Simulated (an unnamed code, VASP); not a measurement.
**One calculation of InSe, two programs**

INCAR

```
SYSTEM = InSe
  PREC = Accurate
  ENCUT = 400
  EDIFF = 1E-6
  ISMEAR = 0
  SIGMA = 0.02
  LREAL = .FALSE.
  LASPH = .TRUE.
  NELM = 120
  ALGO = Normal
  ISIF = 2
  LWAVE = .FALSE.
  LCHARG = .TRUE.
  LDIPOL = .TRUE.
  IDIPOL = 3
  DIPOL = 0.5 0.5 0.500
  GGA = PE
  LELF = .TRUE.
  LVHAR = .TRUE.
  LVACPOTAV = .TRUE.
  NBANDS = 48
  GGA_COMPAT = .FALSE.
  NELMDL = -8
```

File KPOINTS:

```
regular mesh
0
G
  9 9 1
  0 0 0
```

POSCAR

```
InSe
1.0
    4.0716073830      0.0000000000      0.0000000000
   -2.0358036920      3.5261154280      0.0000000000
    0.0000000000      0.0000000000     47.1955577010
Se In
4 4
Direct
    0.0000000000      0.0000000000      0.3559421743
    0.0000000000      0.0000000000      0.4689243712
    0.6666666667      0.3333333333      0.5311108704
    0.6666666667      0.3333333333      0.6440578257
    0.6666666667      0.3333333333      0.3828432338
    0.6666666667      0.3333333333      0.4421112215
    0.3333333333      0.6666666667      0.5578902033
    0.3333333333      0.6666666667      0.6171546459
```

Input for the unnamed code:

```yaml
crystal:
  lattice:
    - [4.071607383, 0.0, 0.0]
    - [-2.035803692, 3.526115428, 0.0]
    - [0.0, 0.0, 47.195557701]
  atoms:
    - { symbol: Se, position: [0.0, 0.0, 0.3559421743] }
    - { symbol: In, position: [0.6666666667, 0.3333333333, 0.3828432338] }
    - { symbol: In, position: [0.6666666667, 0.3333333333, 0.4421112215] }
    - { symbol: Se, position: [0.0, 0.0, 0.4689243712] }
    - { symbol: Se, position: [0.6666666667, 0.3333333333, 0.5311108704] }
    - { symbol: In, position: [0.3333333333, 0.6666666667, 0.5578902033] }
    - { symbol: In, position: [0.3333333333, 0.6666666667, 0.6171546459] }
    - { symbol: Se, position: [0.6666666667, 0.3333333333, 0.6440578257] }
  periodic: [true, true, false]
basis:
  ecutwfc: 420
kpoints:
  mp_grid: { grid: [9, 9, 1] }
  band_path:
    path:
      - [0.0, 0.0, 0.0]
      - [0.016835961, 0.0, 0.0]
      - [0.483164039, 0.0, 0.0]
      - [0.055555556, 0.0, 0.0]
      - [0.111111111, 0.0, 0.0]
      - [0.166666667, 0.0, 0.0]
      - [0.222222222, 0.0, 0.0]
      - [0.277777778, 0.0, 0.0]
      - [0.333333333, 0.0, 0.0]
      - [0.388888889, 0.0, 0.0]
      - [0.444444444, 0.0, 0.0]
      - [0.5, 0.0, 0.0]
      - [0.490279753, 0.019440493, 0.0]
      - [0.34305358, 0.31389284, 0.0]
      - [0.481481481, 0.037037037, 0.0]
      - [0.462962963, 0.074074074, 0.0]
      - [0.444444444, 0.111111111, 0.0]
      - [0.425925926, 0.148148148, 0.0]
      - [0.407407407, 0.185185185, 0.0]
      - [0.388888889, 0.222222222, 0.0]
      - [0.37037037, 0.259259259, 0.0]
      - [0.351851852, 0.296296296, 0.0]
      - [0.333333333, 0.333333333, 0.0]
      - [0.323613087, 0.323613087, 0.0]
      - [0.009720247, 0.009720247, 0.0]
      - [0.296296296, 0.296296296, 0.0]
      - [0.259259259, 0.259259259, 0.0]
      - [0.222222222, 0.222222222, 0.0]
      - [0.185185185, 0.185185185, 0.0]
      - [0.148148148, 0.148148148, 0.0]
      - [0.111111111, 0.111111111, 0.0]
      - [0.074074074, 0.074074074, 0.0]
      - [0.037037037, 0.037037037, 0.0]
    npoints: 1
scf:
  occupations: { method: gaussian, width: 0.02 }
  n_extra_bands: 6
hamiltonian:
  xc: pbe
  pseudopotentials: { kind: paw }
output:
  eigenvalues: true
  forces: true
  stress: true
```

Alike in both runs: task single point; functional PBE; k mesh 9 × 9 × 1; occupations gaussian, width 0.02 eV; no spin polarisation.

|  | VASP | unnamed code |
| --- | --- | --- |
| version | VASP 6.6.1 | unnamed code |
| potentials or method | VASP PAW PBE potentials, release 64 (Se, In_d) | plane-wave PAW, scalar-relativistic |
| plane-wave cutoff (eV) | 400 | 420 |
| valence electrons in the cell | 76 | 116 |

The unnamed code gave:

```
gap on the k mesh at the Fermi level (eV) : 0.88
rms of the force components (eV/Å)        : 0.030
```

Q: Which values does VASP return?

A: gap on the k mesh at the Fermi level (eV): 0.87; rms of the force components (eV/Å): 0.031.

The functional is the same, so the differences come from potentials, cutoffs and numerics. VASP's potentials hold 76 valence electrons a cell and the unnamed code's 116, so a difference there can come from the potentials and not from the codes. The unnamed code's warnings: slab cell height set.

Cost of the runs:

|  | unnamed code | VASP |
| --- | --- | --- |
| wall time | 18 s | not given |
| run on | 8 threads | 1 core |
| processor | Arm Neoverse V2 | virtual AMD Turin |
| launch command | `dft run input.yaml --threads 8 --pin off --max-ram 18432MiB --backend cpu --events-out ev --progress --plain --runs-dir out` | `mpirun -np 1 vasp_std > vasp.out` |

Each time is that of a single run on a shared host, so it is rough. A run may also have computed things that aren't shown. The unnamed code was a development build. These times show the scale of the cost.
